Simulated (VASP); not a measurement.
# Si2W (P6_222) in VASP: relaxation of cell and atoms with LDA

Aim: the relaxation of cell and atoms of Si2W with LDA.

Everything below comes from runs of VASP 6.6.1. Logs are shortened: lines on timing, memory, paths and dates and some standing lists are left out, and cuts for length are marked.

**1. The cell of the first run**

Symmetry: P6_222, No. 180, hexagonal system. Conventional cell: a = 4.552 Å, b = 4.552 Å, c = 6.567 Å, α = 90.00°, β = 90.00°, γ = 120.00°. Si (site symmetry 2) has 9 Si at 2.54 to 3.19 Å and 5 W at 2.56 to 2.65 Å within 3.4 Å. W (site symmetry 222) has 10 Si at 2.56 to 2.65 Å and 4 W at 3.16 Å within 3.4 Å.

**2. Relaxation of cell and atoms, LDA**

INCAR reads:

```
  ALGO = Normal
  EDIFF = 1E-6
  EDIFFG = -0.005
  ENCUT = 600
  GGA = CA
  IBRION = 2
  ISIF = 3
  ISMEAR = 0
  LASPH = True
  LCHARG = False
  LREAL = False
  LWAVE = False
  NELM = 100
  NSW = 100
  PREC = Accurate
  SIGMA = 0.01
```

KPOINTS reads:

```
k-points
0
Gamma
  9 9 6
```

POSCAR reads:

```
Si2W
1.0
    4.5515367784      0.0000000000      0.0000000000
   -2.2757683892      3.9417464763      0.0000000000
    0.0000000000      0.0000000000      6.5670079528
Si W
6 3
Direct
    0.8361210222      0.6722420443      0.5000000000
    0.1638789778      0.8361210222      0.8333333333
    0.6722420443      0.8361210222      0.1666666667
    0.1638789778      0.3277579557      0.5000000000
    0.8361210222      0.1638789778      0.8333333333
    0.3277579557      0.1638789778      0.1666666667
    0.0000000000      0.5000000000      0.1666666667
    0.5000000000      0.5000000000      0.8333333333
    0.5000000000      0.0000000000      0.5000000000
```

Potentials or basis: VASP PAW LDA potentials, release 64 (Si, W_sv).

The run is started by

```console
$ cat potpaw_LDA.64/Si/POTCAR potpaw_LDA.64/W_sv/POTCAR > POTCAR
$ mpirun -np 1 vasp_std > vasp.out
```

OUTCAR:

```text
EDIFF = 1E-6
   EDIFFG = -0.005
   ENCUT = 600
   GGA = CA
   IBRION = 2
   ISIF = 3
   ISMEAR = 0
   LASPH = True
   LREAL = False
   NELM = 100
   NSW = 100
   PREC = Accurate

 ion  position               nearest neighbor table
   1  0.836  0.672  0.500-   2 2.54   3 2.54   7 2.56   8 2.56   4 2.58   9 2.62   9 2.62   9 2.65
                             4 2.65   4 2.65   6 3.13   5 3.13
   2  0.164  0.836  0.833-   1 2.54   6 2.54   9 2.56   7 2.56   5 2.58   8 2.62   8 2.62   8 2.65
                             5 2.65   5 2.65   4 3.13   3 3.13
   3  0.672  0.836  0.167-   1 2.54   5 2.54   9 2.56   8 2.56   6 2.58   7 2.62   7 2.62   7 2.65
                             6 2.65   6 2.65   4 3.13   2 3.13
   4  0.164  0.328  0.500-   5 2.54   6 2.54   7 2.56   8 2.56   1 2.58   9 2.62   9 2.62   9 2.65
                             1 2.65   1 2.65   3 3.13   2 3.13
   5  0.836  0.164  0.833-   4 2.54   3 2.54   9 2.56   7 2.56   2 2.58   8 2.62   8 2.62   8 2.65
                             2 2.65   2 2.65   1 3.13   6 3.13
   6  0.328  0.164  0.167-   4 2.54   2 2.54   9 2.56   8 2.56   3 2.58   7 2.62   7 2.62   7 2.65
                             3 2.65   3 2.65   1 3.13   5 3.13
   7  0.000  0.500  0.167-   1 2.56   4 2.56   2 2.56   5 2.56   6 2.62   3 2.62   6 2.62   3 2.62
                             3 2.65   6 2.65   9 3.16   9 3.16   8 3.16   8 3.16
   8  0.500  0.500  0.833-   1 2.56   4 2.56   3 2.56   6 2.56   5 2.62   2 2.62   2 2.62   5 2.62
                             5 2.65   2 2.65   9 3.16   9 3.16   7 3.16   7 3.16
   9  0.500  0.000  0.500-   3 2.56   6 2.56   5 2.56   2 2.56   4 2.62   1 2.62   4 2.62   1 2.62
                             4 2.65   1 2.65   7 3.16   8 3.16   8 3.16   7 3.16

  LATTYP: Found a hexagonal cell.
 ALAT       =     4.5515367784
 C/A-ratio  =     1.4428111367

  Lattice vectors:

 A1 = (   4.5515367784,   0.0000000000,   0.0000000000)
 A2 = (  -2.2757683892,   3.9417464763,   0.0000000000)
 A3 = (   0.0000000000,   0.0000000000,   6.5670079528)

Analysis of symmetry for initial positions (statically):
=====================================================================
 Subroutine PRICEL returns:
 Original cell was already a primitive cell.

 Routine SETGRP: Setting up the symmetry group for a
 hexagonal supercell.

 Subroutine GETGRP returns: Found 12 space group operations
 (whereof  4 operations were pure point group operations)
 out of a pool of 24 trial point group operations.

The static configuration has the point symmetry D_2 .
 The point group associated with its full space group is D_6 .

Analysis of symmetry for dynamics (positions and initial velocities):
=====================================================================
 Subroutine PRICEL returns:
 Original cell was already a primitive cell.

 Routine SETGRP: Setting up the symmetry group for a
 hexagonal supercell.

 Subroutine GETGRP returns: Found 12 space group operations
 (whereof  4 operations were pure point group operations)
 out of a pool of 24 trial point group operations.

The dynamic configuration has the point symmetry D_2 .
 The point group associated with its full space group is D_6 .

 Subroutine INISYM returns: Found 12 space group operations
 (whereof  4 operations are pure point group operations),
 and found     1 'primitive' translations

----------------------------------------------------------------------------------------

                                     Primitive cell

  volume of cell :     117.8187

  direct lattice vectors                    reciprocal lattice vectors
     4.551536778  0.000000000  0.000000000     0.219706013  0.126847326  0.000000000
    -2.275768389  3.941746476  0.000000000     0.000000000  0.253694652  0.000000000
     0.000000000  0.000000000  6.567007953     0.000000000  0.000000000  0.152276350

  length of vectors
     4.551536778  4.551536778  6.567007953     0.253694652  0.253694652  0.152276350

  position of ions in fractional coordinates (direct lattice)
     0.836121022  0.672242044  0.500000000
     0.163878978  0.836121022  0.833333333
     0.672242044  0.836121022  0.166666667
     0.163878978  0.327757956  0.500000000
     0.836121022  0.163878978  0.833333333
     0.327757956  0.163878978  0.166666667
     0.000000000  0.500000000  0.166666667
     0.500000000  0.500000000  0.833333333
     0.500000000  0.000000000  0.500000000

  ion indices of the primitive-cell ions
   primitive index   ion index
                 1           1
                 2           2
                 3           3
                 4           4
                 5           5
                 6           6
                 7           7
                 8           8
                 9           9

----------------------------------------------------------------------------------------

 KPOINTS: k-points

Automatic generation of k-mesh.
 Grid dimensions read from file:
 generate k-points for:    9    9    6

 Generating k-lattice:

  Cartesian coordinates                     Fractional coordinates (reciprocal lattice)
     0.024411779  0.014094147  0.000000000     0.111111111  0.000000000  0.000000000
     0.000000000  0.028188295  0.000000000     0.000000000  0.111111111  0.000000000
     0.000000000  0.000000000  0.025379392     0.000000000  0.000000000  0.166666667

  Length of vectors
     0.028188295  0.028188295  0.025379392

  Shift w.r.t. Gamma in fractional coordinates (k-lattice)
     0.000000000  0.000000000  0.000000000

 Subroutine IBZKPT returns following result:
 ===========================================

 Found     48 irreducible k-points:

 Following reciprocal coordinates:
            Coordinates               Weight
  0.000000  0.000000  0.000000      1.000000
  0.111111 -0.000000  0.000000      6.000000
  0.222222  0.000000  0.000000      6.000000
  0.333333  0.000000  0.000000      6.000000
  0.444444  0.000000  0.000000      6.000000
  0.111111  0.111111  0.000000      6.000000
[... 16 lines left out ...]
  0.333333  0.222222  0.166667     24.000000
  0.333333  0.333333  0.166667      4.000000
 [... further k-points ...]
   k-points           NKPTS =     48   k-points in BZ     NKDIM =     48   number of bands    NBANDS=     39
   number of dos      NEDOS =    301   number of ions     NIONS =      9
   total plane-waves  NPLWV =  69984
   dimension x,y,z NGX =    36 NGY =   36 NGZ =   54
   dimension x,y,z NGXF=    72 NGYF=   72 NGZF=  108
   ions per type =               6   3
   NGX,Y,Z   is equivalent  to a cutoff of  13.15, 13.15, 13.67 a.u.
   NGXF,Y,Z  is equivalent  to a cutoff of  26.30, 26.30, 27.34 a.u.
 SYSTEM =  unknown system
   PREC   = accura    normal or accurate (medium, high low for compatibility)
   ISTART =      0    job   : 0-new  1-cont  2-samecut
   ICHARG =      2    charge: 1-file 2-atom 10-const
   ISPIN  =      1    spin polarized calculation?
   LNONCOLLINEAR =      F non collinear calculations
   LSORBIT =      F    spin-orbit coupling
   LASPH  =      T    aspherical Exc in radial PAW
   ENCUT  =  600.0 eV  44.10 Ry    6.64 a.u.   9.09  9.09 13.12*2*pi/ulx,y,z
   NELM   =    100;   NELMIN=  2; NELMDL= -5     # of ELM steps
   EDIFF  = 0.1E-05   stopping-criterion for ELM
   LREAL  =      F    real-space projection
   EDIFFG = -.5E-02   stopping-criterion for IOM
   NSW    =    100    number of steps for IOM
   IBRION =      2    ionic relax: 0-MD 1-quasi-New 2-CG
   NFREE  =      1    steps in history (QN), initial steepest desc. (CG)
   ISIF   =      3    stress and relaxation
   ISYM   =      2    0-nonsym 1-usesym 2-fastsym
   POTIM  = 0.5000    time-step for ionic-motion
   TEBEG  =    0.0;   TEEND  =   0.0 temperature during run
   PSTRESS=    0.0 pullay stress
   NELECT =      66.0000    total number of electrons
   NUPDOWN=      -1.0000    fix difference up-down
   EMIN   =  10.00;   EMAX   =-10.00  energy-range for DOS
   EFERMI =   0.00;   METHOD = LEGACY
   ISMEAR =     0;   SIGMA  =   0.01  broadening in eV -4-tet -1-fermi 0-gaus
   EFERMI_NEDOS =   21; number of points for ismear=-14 and -15
   IALGO  =     38    algorithm
   IMIX   =      4    mixing-type and parameters
     AMIX     =   0.40;   BMIX     =  1.00
     AMIX_MAG =   1.60;   BMIX_MAG =  1.00
  volume/ion in A,a.u.               =      13.09        88.34
  Fermi-wavevector in a.u.,A,eV,Ry     =   1.349537  2.550255 24.779603  1.821249
  Thomas-Fermi vector in A             =   2.477115
   LORBIT       =      0    0 simple, 1 ext, 2 COOP (PROOUT), +10 PAW based schemes
   GGA     = CA    functional components
   LHFCALC =     F    Hartree Fock is set to
   AEXX    =    0.0000 exact exchange contribution
   IVDW    =     0    specifies the selected vdW correction
   LEPSILON=     F    determine dielectric tensor
   LRPA    =     F    only Hartree local field effects (RPA)
 conjugate gradient relaxation of ions
 non-spin polarized calculation
 Gauss-broadening in eV      SIGMA  =   0.01
  energy-cutoff  :      600.00
  volume of cell :      117.82
 maximum number of plane-waves:      3951
   NGX = 19   NGY = 19   NGZ = 27

--------------------------------------- Ionic step        1  -------------------------------------------

 number of electron      66.0000000 magnetization

 Free energy of the ion-electron system (eV)
  ---------------------------------------------------
  ext. energy  EPLUGINS =         0.00000000
  ---------------------------------------------------
  free energy    TOTEN  =       -81.47826292 eV

  energy without entropy =      -81.47826292  energy(sigma->0) =      -81.47826292

------------------------ aborting loop because EDIFF is reached ----------------------------------------

  FORCE on cell =-STRESS in cart. coord.  units (eV):
  Direction    XX          YY          ZZ          XY          YZ          ZX
  --------------------------------------------------------------------------------------
  -------------------------------------------------------------------------------------
  Total        0.5432363      0.5432363      0.5603437      0.0000000      0.0000000      0.0000000
  in kB        7.3872889      7.3872889      7.6199266      0.0000000      0.0000000      0.0000000
  external PRESSURE =       7.4648348 kB  Pullay stress =       0.0000000 kB
[... 71 lines left out ...]
  energy  without entropy=      -81.4761671373  energy(sigma->0) =      -81.47616714

--------------------------------------- Ionic step        3  -------------------------------------------

 number of electron      66.0000000 magnetization

 Free energy of the ion-electron system (eV)
  ---------------------------------------------------
  ext. energy  EPLUGINS =         0.00000000
  ---------------------------------------------------
  free energy    TOTEN  =       -81.47910984 eV

  energy without entropy =      -81.47910984  energy(sigma->0) =      -81.47910984

 E-fermi :  12.8935     XC(G=0): -12.7700

 val. band max:       12.8187246038   @ k =   0.4444   0.0000   0.5000
 cond. band min:      12.9351572631   @ k =   0.4444   0.0000   0.0000
 fundamental gap:      0.1164326594
 Fermi energy:        12.8934973742

 k-point     1 :       0.0000    0.0000    0.0000
  band No.  band energies     occupation
      1     -60.9729      2.00000
      2     -60.9580      2.00000
      3     -60.9580      2.00000
      4     -25.6405      2.00000
      5     -25.6356      2.00000
      6     -25.6356      2.00000
[... 997 lines left out ...]
     38      14.3838      0.00000
     39      14.5841      0.00000

 [... further k-points ...]
[... 5 lines left out ...]
  --------------------------------------------------------------------------------------
  -------------------------------------------------------------------------------------
  Total        0.0056686      0.0056686     -0.0268106      0.0000000      0.0000000      0.0000000
  in kB        0.0768503      0.0768503     -0.3634746      0.0000000      0.0000000      0.0000000
  external PRESSURE =      -0.0699247 kB  Pullay stress =       0.0000000 kB
[... 24 lines left out ...]
  FREE ENERGIE OF THE ION-ELECTRON SYSTEM (eV)
  ---------------------------------------------------
  free  energy   TOTEN  =       -81.4791098439 eV

  energy  without entropy=      -81.4791098439  energy(sigma->0) =      -81.47910984

 reached required accuracy - stopping structural energy minimisation
```

Run time: 3.9 min. Hardware: 1 thread of Intel Xeon 6975P-C (Granite Rapids), shared host; peak memory 0.35 GiB.

Results:

| Item | Value |
| --- | --- |
| Free energy | -81.4791 eV |
| Relaxed volume | 13.13 Å³/atom |
| Relaxed cell | a = 4.556 Å, b = 4.556 Å, c = 6.574 Å, α = 90.00°, β = 90.00°, γ = 120.00° |
| Space group after relaxing (to 0.1 Å) | P6_222 (No. 180) |
| Energy gained by relaxing | 0.1 meV/atom |
| Ionic steps | 3 |
| Pressure after relaxing | 0.0 GPa |
| Largest force after relaxing | 0.003 eV/Å |
| Band gap on the k mesh | 0.12 eV (least direct gap 0.68 eV) |

Forces on the atoms (eV/Å):
```
Si   0.000  0.003  0.000
Si  -0.003  0.002  0.000
Si   0.003  0.002  0.000
Si   0.000 -0.003  0.000
Si   0.003 -0.002  0.000
Si  -0.003 -0.002  0.000
W    0.000  0.000  0.000
W    0.000  0.000  0.000
W    0.000  0.000  0.000
```

The path:
```csv
step,energy change (eV),largest force (eV/Å),pressure (GPa),volume (Å³)
1,0.0000,0.0079,0.75,117.82
2,0.0021,0.0053,-1.36,118.86
3,-0.0008,0.0033,-0.01,118.18
```

Final structure:
```
Si W
1.0
     4.55614    0.00000    0.00000
    -2.27807    3.94573    0.00000
     0.00000    0.00000    6.57385
Si W
6 3
Direct
  0.83614 0.67228 0.50000
  0.16386 0.83614 0.83333
  0.67228 0.83614 0.16667
  0.16386 0.32772 0.50000
  0.83614 0.16386 0.83333
  0.32772 0.16386 0.16667
  0.00000 0.50000 0.16667
  0.50000 0.50000 0.83333
  0.50000 0.00000 0.50000
```

Levels at points of the mesh, in eV from the valence-band top:
```
           k point  band 30  band 31  band 32  band 33  band 34  band 35  band 36  band 37
(0.00, 0.00, 0.00)    -3.36    -2.99    -2.51    -0.95     2.34     2.34     2.40     2.55
(0.00, 0.00, 0.50)    -2.67    -2.48    -0.74    -0.74     1.91     2.21     2.21     2.41
```

Caveat: spin-orbit coupling is left out, which moves the levels of the heavy elements. A k mesh can miss the band edges.
